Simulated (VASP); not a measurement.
# SnSe2 in VASP: single point with PBEsol

Aim: the single point of SnSe2 with PBEsol.

Program: VASP 6.6.1. These are calculated values, not measurements. Logs are shortened: lines on timing, memory, paths and dates and some standing lists are left out, and cuts for length are marked.

### Step 1. The cell of the first run

The cell holds a sheet with vacuum, 3 atoms: a = 3.777 Å, b = 3.777 Å, c = 19.183 Å, α = 90.00°, β = 90.00°, γ = 120.00°.

### Step 2. Single point, PBEsol

The input, INCAR:

```
PREC     = Accurate       # precision mode
ENCUT    = 400            # plane-wave cutoff, eV
EDIFF    = 1E-6           # SCF threshold, eV
ISMEAR   = 0              # smearing method
SIGMA    = 0.03           # smearing width, eV
LREAL    = F              # projectors in reciprocal space
LASPH    = T              # aspherical terms in the spheres
NELM     = 120            # most SCF steps
ALGO     = Normal         # electronic algorithm
ISIF     = 2              # what is computed and relaxed
LWAVE    = F              # write WAVECAR
LCHARG   = F              # write CHGCAR
LDIPOL   = T            
IDIPOL   = 3            
DIPOL    = 0.5 0.5 0.500
GGA      = PS             # functional
NBANDS   = 20             # bands
GGA_COMPAT= F            
NELMDL   = -8
```

The input, KPOINTS:

```
regular mesh
0
Gamma
  12 12 1
```

The input, POSCAR:

```
SnSe2
1.0
    3.7772749854      0.0000000000      0.0000000000
   -1.8886374927      3.2712160944      0.0000000000
    0.0000000000      0.0000000000     19.1830808217
Se Sn
2 1
Direct
    0.3333333333      0.6666666667      0.4170341602
    0.6666666667      0.3333333333      0.5829658398
    0.0000000000      0.0000000000      0.5000000000
```

Potentials or basis: VASP PAW PBE potentials, release 64 (Se, Sn_d).

Command:

```bash
> cat potpaw_PBE.64/Se/POTCAR potpaw_PBE.64/Sn_d/POTCAR > POTCAR
> mpirun -np 1 vasp_std > vasp.out
```

OUTCAR:

```text
PREC = Accurate
   ENCUT = 400
   EDIFF = 1E-6
   ISMEAR = 0
   LREAL = F
   LASPH = T
   NELM = 120
   ISIF = 2
   GGA = PS
   NELMDL = -8

 ion  position               nearest neighbor table
   1  0.333  0.667  0.417-   3 2.70   3 2.70   3 2.70
   2  0.667  0.333  0.583-   3 2.70   3 2.70   3 2.70
   3  0.000  0.000  0.500-   1 2.70   2 2.70   1 2.70   2 2.70   2 2.70   1 2.70

  LATTYP: Found a hexagonal cell.
 ALAT       =     3.7772749854
 C/A-ratio  =     5.0785502501

  Lattice vectors:

 A1 = (   3.7772749854,   0.0000000000,   0.0000000000)
 A2 = (  -1.8886374927,   3.2712160944,   0.0000000000)
 A3 = (   0.0000000000,   0.0000000000,  19.1830808217)

Analysis of symmetry for initial positions (statically):
=====================================================================
 Subroutine PRICEL returns:
 Original cell was already a primitive cell.

 Routine SETGRP: Setting up the symmetry group for a
 hexagonal supercell.

 Subroutine GETGRP returns: Found 12 space group operations
 (whereof 12 operations were pure point group operations)
 out of a pool of 24 trial point group operations.

The static configuration has the point symmetry D_3d.

Analysis of symmetry for dynamics (positions and initial velocities):
=====================================================================
 Subroutine PRICEL returns:
 Original cell was already a primitive cell.

 Routine SETGRP: Setting up the symmetry group for a
 hexagonal supercell.

 Subroutine GETGRP returns: Found 12 space group operations
 (whereof 12 operations were pure point group operations)
 out of a pool of 24 trial point group operations.

The dynamic configuration has the point symmetry D_3d.

 Subroutine INISYM returns: Found 12 space group operations
 (whereof 12 operations are pure point group operations),
 and found     1 'primitive' translations

----------------------------------------------------------------------------------------

                                     Primitive cell

  volume of cell :     237.0316

  direct lattice vectors                    reciprocal lattice vectors
     3.777274985  0.000000000  0.000000000     0.264741117  0.152848355  0.000000000
    -1.888637493  3.271216094  0.000000000     0.000000000  0.305696711  0.000000000
     0.000000000  0.000000000 19.183080822     0.000000000  0.000000000  0.052129270

  length of vectors
     3.777274985  3.777274985 19.183080822     0.305696711  0.305696711  0.052129270

  position of ions in fractional coordinates (direct lattice)
     0.333333333  0.666666667  0.417034160
     0.666666667  0.333333333  0.582965840
     0.000000000  0.000000000  0.500000000

  ion indices of the primitive-cell ions
   primitive index   ion index
                 1           1
                 2           2
                 3           3

----------------------------------------------------------------------------------------

 KPOINTS: regular mesh

Automatic generation of k-mesh.
 Grid dimensions read from file:
 generate k-points for:   12   12    1

 Generating k-lattice:

  Cartesian coordinates                     Fractional coordinates (reciprocal lattice)
     0.022061760  0.012737363  0.000000000     0.083333333  0.000000000  0.000000000
     0.000000000  0.025474726  0.000000000     0.000000000  0.083333333  0.000000000
     0.000000000  0.000000000  0.052129270     0.000000000  0.000000000  1.000000000

  Length of vectors
     0.025474726  0.025474726  0.052129270

  Shift w.r.t. Gamma in fractional coordinates (k-lattice)
     0.000000000  0.000000000  0.000000000

 Subroutine IBZKPT returns following result:
 ===========================================

 Found     19 irreducible k-points:

 Following reciprocal coordinates:
            Coordinates               Weight
  0.000000  0.000000  0.000000      1.000000
  0.083333 -0.000000  0.000000      6.000000
  0.166667 -0.000000  0.000000      6.000000
  0.250000 -0.000000  0.000000      6.000000
  0.333333 -0.000000  0.000000      6.000000
  0.416667 -0.000000  0.000000      6.000000
[... 11 lines left out ...]
  0.333333  0.250000  0.000000     12.000000
  0.333333  0.333333  0.000000      2.000000
   k-points           NKPTS =     19   k-points in BZ     NKDIM =     19   number of bands    NBANDS=     20
   number of dos      NEDOS =    301   number of ions     NIONS =      3
   total plane-waves  NPLWV =  98784
   dimension x,y,z NGX =    28 NGY =   28 NGZ =  126
   dimension x,y,z NGXF=    56 NGYF=   56 NGZF=  252
   ions per type =               2   1
   NGX,Y,Z   is equivalent  to a cutoff of  12.32, 12.32, 10.92 a.u.
   NGXF,Y,Z  is equivalent  to a cutoff of  24.65, 24.65, 21.84 a.u.
 SYSTEM =  unknown system
   PREC   = accura    normal or accurate (medium, high low for compatibility)
   ISTART =      0    job   : 0-new  1-cont  2-samecut
   ICHARG =      2    charge: 1-file 2-atom 10-const
   ISPIN  =      1    spin polarized calculation?
   LNONCOLLINEAR =      F non collinear calculations
   LSORBIT =      F    spin-orbit coupling
   LASPH  =      T    aspherical Exc in radial PAW
   ENCUT  =  400.0 eV  29.40 Ry    5.42 a.u.   6.16  6.16 31.28*2*pi/ulx,y,z
   NELM   =    120;   NELMIN=  2; NELMDL= -8     # of ELM steps
   EDIFF  = 0.1E-05   stopping-criterion for ELM
   LREAL  =      F    real-space projection
   EDIFFG = 0.1E-04   stopping-criterion for IOM
   NSW    =      0    number of steps for IOM
   IBRION =     -1    ionic relax: 0-MD 1-quasi-New 2-CG
   NFREE  =      0    steps in history (QN), initial steepest desc. (CG)
   ISIF   =      2    stress and relaxation
   ISYM   =      2    0-nonsym 1-usesym 2-fastsym
   POTIM  = 0.5000    time-step for ionic-motion
   TEBEG  =    0.0;   TEEND  =   0.0 temperature during run
   PSTRESS=    0.0 pullay stress
   NELECT =      26.0000    total number of electrons
   NUPDOWN=      -1.0000    fix difference up-down
   EMIN   =  10.00;   EMAX   =-10.00  energy-range for DOS
   EFERMI =   0.00;   METHOD = LEGACY
   ISMEAR =     0;   SIGMA  =   0.03  broadening in eV -4-tet -1-fermi 0-gaus
   EFERMI_NEDOS =   21; number of points for ismear=-14 and -15
   IALGO  =     38    algorithm
   IMIX   =      4    mixing-type and parameters
     AMIX     =   0.40;   BMIX     =  1.00
     AMIX_MAG =   1.60;   BMIX_MAG =  1.00
  volume/ion in A,a.u.               =      79.01       533.19
  Fermi-wavevector in a.u.,A,eV,Ry     =   0.783665  1.480912  8.355761  0.614131
  Thomas-Fermi vector in A             =   1.887640
   LORBIT       =      0    0 simple, 1 ext, 2 COOP (PROOUT), +10 PAW based schemes
   GGA     = PS    functional components
   LHFCALC =     F    Hartree Fock is set to
   AEXX    =    0.0000 exact exchange contribution
   IVDW    =     0    specifies the selected vdW correction
   LEPSILON=     F    determine dielectric tensor
   LRPA    =     F    only Hartree local field effects (RPA)
 non-spin polarized calculation
 Gauss-broadening in eV      SIGMA  =   0.03
  energy-cutoff  :      400.00
  volume of cell :      237.03
 maximum number of plane-waves:      4336
 NGX is ok and might be reduce to    28

 dipolmoment           0.000000      0.000000      0.000000 electrons x Angstroem

 number of electron      26.0000002 magnetization

 dipolmoment           0.000000      0.000000     -0.000000 electrons x Angstroem

 Free energy of the ion-electron system (eV)
  ---------------------------------------------------
  ext. energy  EPLUGINS =         0.00000000
  ---------------------------------------------------
  free energy    TOTEN  =       -12.92178449 eV

  energy without entropy =      -12.92178449  energy(sigma->0) =      -12.92178449

 E-fermi :  -2.5408     XC(G=0):  -3.6198

 val. band max:       -2.6878127095   @ k =   0.0833  -0.0000   0.0000
 cond. band min:      -1.9601639371   @ k =   0.5000  -0.0000   0.0000
 fundamental gap:      0.7276487724
 Fermi energy:        -2.5408079278

 k-point     1 :       0.0000    0.0000    0.0000
  band No.  band energies     occupation
      1     -23.7966      2.00000
      2     -23.7966      2.00000
      3     -23.7517      2.00000
      4     -23.7396      2.00000
      5     -23.7396      2.00000
      6     -16.4620      2.00000
[... 12 lines left out ...]
     19       3.0054      0.00000
     20       3.8298      0.00000

 k-point     2 :       0.0833   -0.0000    0.0000
  band No.  band energies     occupation
      1     -23.7996      2.00000
      2     -23.7935      2.00000
      3     -23.7496      2.00000
      4     -23.7418      2.00000
      5     -23.7395      2.00000
      6     -16.3915      2.00000
[... 12 lines left out ...]
     19       3.0733      0.00000
     20       3.9779      0.00000

 k-point     3 :       0.1667   -0.0000    0.0000
  band No.  band energies     occupation
      1     -23.8087      2.00000
      2     -23.7856      2.00000
      3     -23.7488      2.00000
      4     -23.7420      2.00000
      5     -23.7387      2.00000
      6     -16.1846      2.00000
[... 12 lines left out ...]
     19       3.4676      0.00000
     20       4.2968      0.00000

 k-point     4 :       0.2500   -0.0000    0.0000
  band No.  band energies     occupation
      1     -23.8227      2.00000
      2     -23.7769      2.00000
      3     -23.7556      2.00000
      4     -23.7354      2.00000
      5     -23.7327      2.00000
      6     -15.8580      2.00000
[... 314 lines left out ...]
 k-point    18 :       0.3333    0.2500    0.0000
  band No.  band energies     occupation
      1     -23.8264      2.00000
      2     -23.7959      2.00000
      3     -23.7509      2.00000
      4     -23.7344      2.00000
      5     -23.7153      2.00000
      6     -14.6208      2.00000
[... 12 lines left out ...]
     19       5.8134      0.00000
     20       5.9301      0.00000

 k-point    19 :       0.3333    0.3333    0.0000
  band No.  band energies     occupation
      1     -23.8116      2.00000
      2     -23.8116      2.00000
      3     -23.7417      2.00000
      4     -23.7417      2.00000
      5     -23.7164      2.00000
      6     -14.4221      2.00000
[... 12 lines left out ...]
     19       6.0497      0.00000
     20       6.0497      0.00000

------------------------ aborting loop because EDIFF is reached ----------------------------------------

 vacuum level on the upper side and lower side of the slab       (xc-potential included)        -0.113        -0.113

  FORCE on cell =-STRESS in cart. coord.  units (eV):
  Direction    XX          YY          ZZ          XY          YZ          ZX
  --------------------------------------------------------------------------------------
  -------------------------------------------------------------------------------------
  Total        0.4945101      0.4945101      0.1548065      0.0000000      0.0000000      0.0000000
  in kB        3.3425625      3.3425625      1.0463903      0.0000000      0.0000000      0.0000000
  external PRESSURE =       2.5771717 kB  Pullay stress =       0.0000000 kB

 VOLUME and BASIS-vectors are now :
 -----------------------------------------------------------------------------
  energy-cutoff  :      400.00
  volume of cell :      237.03
      direct lattice vectors                 reciprocal lattice vectors
     3.777274985  0.000000000  0.000000000     0.264741117  0.152848355  0.000000000
    -1.888637493  3.271216094  0.000000000     0.000000000  0.305696711  0.000000000
     0.000000000  0.000000000 19.183080822     0.000000000  0.000000000  0.052129270

 POSITION                                       TOTAL-FORCE (eV/Angst)
 -----------------------------------------------------------------------------------
     -0.00000      2.18081      8.00000         0.000000     -0.000000     -0.057780
      1.88864      1.09041     11.18308         0.000000      0.000000      0.057780
      0.00000      0.00000      9.59154         0.000000      0.000000      0.000000
 -----------------------------------------------------------------------------------
    total drift:                               -0.000000      0.000000      0.000000

  FREE ENERGIE OF THE ION-ELECTRON SYSTEM (eV)
  ---------------------------------------------------
  free  energy   TOTEN  =       -12.9217844926 eV

  energy  without entropy=      -12.9217844926  energy(sigma->0) =      -12.92178449

 vacuum level on the upper side and lower side of the slab         3.178         3.178
```

It took 1.7 min on 1 thread of Intel Xeon 8481C, shared host; peak memory 0.3 GiB.

Results:

```
Free energy            : -12.9218 eV
Largest force          : 0.058 eV/Å
Band gap on the k mesh : 0.73 eV (least direct gap 1.10 eV)
```

Forces on the atoms (eV/Å):
```
Se   0.000  0.000 -0.058
Se   0.000  0.000  0.058
Sn   0.000  0.000  0.000
```

Levels at points of the mesh, in eV from the valence-band top:
| k point | band 9 | band 10 | band 11 | band 12 | band 13 | band 14 | band 15 | band 16 | band 17 | band 18 |
| --- | --- | --- | --- | --- | --- | --- | --- | --- | --- | --- |
| (0.00, 0.00, 0.00) | -1.31 | -0.47 | -0.47 | -0.06 | -0.06 | 1.68 | 3.08 | 4.64 | 4.64 | 5.56 |
| (0.50, 0.00, 0.00) | -4.65 | -2.49 | -2.31 | -0.85 | -0.38 | 0.73 | 4.01 | 5.27 | 5.44 | 5.78 |

Caveat: semilocal functionals underestimate gaps, and a narrow one can read as zero; the PAW data sets were made with another functional, which shifts forces and pressure a little; spin-orbit coupling is left out, which moves the levels of the heavy elements.
